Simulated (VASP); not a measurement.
## PtBr: single point with PBE

PtBr:

```
Pt Br
1.0
     3.36738    0.00000    0.00000
     0.00000    3.36738    0.00000
     0.00000    0.00000    3.36642
Pt Br
1 1
Cartesian
  1.6837 1.6837 1.6832
  0.0000 0.0000 0.0000
```

```json
{"Program": "VASP 6.6.1", "Task": "single point", "Functional": "PBE", "Potentials or basis": "VASP PAW PBE potentials, release 64 (Pt, Br)", "Cutoff": "500 eV", "k mesh": "16 × 16 × 16", "Occupations": "gaussian, width 0.1 eV", "Spin": "no spin polarisation", "Dipole correction": "no", "Further INCAR settings": "ALGO = Normal; EDIFF = 1e-06; NBANDS = 16"}
```

* Pressure: -0.1 GPa
* Band gap on the k mesh: zero (an odd number of electrons rules out a gap without spin polarisation)

Levels at points of the mesh, in eV from the Fermi level:
```csv
k point,band 7,band 8,band 9,band 10,band 11,band 12
"(0.00, 0.00, 0.00)",-1.59,-1.45,-1.45,-1.45,8.32,8.32
"(0.50, 0.00, 0.00)",-0.81,0.52,0.53,3.55,4.37,6.70
"(0.50, 0.50, 0.00)",-2.07,-2.02,-0.66,0.96,8.43,8.43
"(0.00, 0.00, 0.50)",-0.81,0.52,0.52,3.54,4.37,6.70
"(0.50, 0.00, 0.50)",-2.07,-2.02,-0.65,0.97,8.43,8.43
"(0.50, 0.50, 0.50)",0.72,0.72,0.72,2.53,2.53,2.53
```

Wall time 2.3 min on 1 thread of Intel(R) Xeon(R) Processor (Emerald Rapids) (shared host), peak memory 0.36 GiB.

Caveat: spin-orbit coupling is left out, which moves the levels of the heavy elements; an odd number of electrons without spin polarisation forces a metal; a magnetic or distorted state may lie lower.
